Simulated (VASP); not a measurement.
Crystal: GaSb.

```
Ga Sb
1.0
     0.00000    3.06860    3.06860
     3.06860    0.00000    3.06860
     3.06860    3.06860    0.00000
Ga Sb
1 1
Direct
  0.00000 0.00000 0.00000
  0.25000 0.25000 0.25000
```

```yaml
Program: VASP 6.6.1
Task: relaxation of cell and atoms
Functional: LDA
Potentials_or_basis: VASP PAW LDA potentials, release 64 (Ga_d, Sb)
Cutoff: 500 eV
k_mesh: 12 × 12 × 12
Occupations: gaussian, width 0.1 eV
Spin: no spin polarisation
```

At the start: pressure -2.0 GPa; volume 28.89 Å³/atom.

Question: Where does the relaxation end?

Answer: Over 3 steps the energy falls by 7.3 meV/atom and the volume is 27.77 Å³/atom (-3.9 %); space group F-43m (No. 216, to 0.1 Å) before and after.

The path:
```tsv
step	energy change (eV)	largest force (eV/Å)	pressure (GPa)	volume (Å³)
1	0.0000	0.0000	-2.02	57.79
2	-0.0129	0.0000	0.77	54.79
3	-0.0147	0.0000	0.00	55.54
```

Final structure:
```
Ga Sb
1.0
     0.00000    3.02824    3.02824
     3.02824    0.00000    3.02824
     3.02824    3.02824    0.00000
Ga Sb
1 1
Direct
  0.00000 0.00000 0.00000
  0.25000 0.25000 0.25000
```

Timing: the LDA cell relaxation behind this (2 atoms in its input) needed 52 s of wall time on one MPI rank of Intel Xeon (Emerald Rapids). Launch command: `mpirun -np 1 vasp_std > vasp.out`. The host was shared, so the time is rough.
